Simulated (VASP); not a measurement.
A run of VASP 6.6.1 is set up as follows.

Contents of INCAR:

```
SYSTEM = MgSe
PREC = Accurate ; ENCUT = 600
EDIFF = 1E-6 ; ISMEAR = 0
SIGMA = 0.01 ; LREAL = .FALSE.
LASPH = .TRUE. ; NELM = 120
ALGO = Normal ; ISIF = 2
LWAVE = .FALSE. ; LCHARG = .FALSE.
GGA = PE ; NBANDS = 11
GGA_COMPAT = .FALSE.
```

KPOINTS

```
regular mesh
0
G
  4 4 4
  0 0 0
```

The input POSCAR:

```
MgSe
1.0
    0.0000000000      2.9735414862      3.0627477308
    2.9735414862      0.0000000000      3.0627477308
    2.9735414862      2.9735414862      0.0000000000
Mg Se
1 1
Direct
    0.0000000000      0.0000000000      0.0000000000
    0.2500000000      0.2500000000      0.2500000000
```

Potentials or basis: VASP PAW PBE potentials, release 64 (Mg, Se).

Run with:

```sh
$ cat potpaw_PBE.64/Mg/POTCAR potpaw_PBE.64/Se/POTCAR > POTCAR
$ mpirun -np 1 vasp_std > vasp.out
```

(1) Predict the pressure.

(2) What does it give for the band gap on the k mesh?

Answers

(1) -0.2 GPa.

(2) 2.47 eV, direct.

Caveat: the k points lie up to 0.45 Å⁻¹ apart; the cell differs from its parent crystal (uniaxial z strain +3.0%).

Timing: the PBE single point behind this (2 atoms in its input) needed 7.6 s of wall time on one MPI rank of AMD EPYC 9R45 (Zen 5). The host was shared with other jobs, which can slow a run.
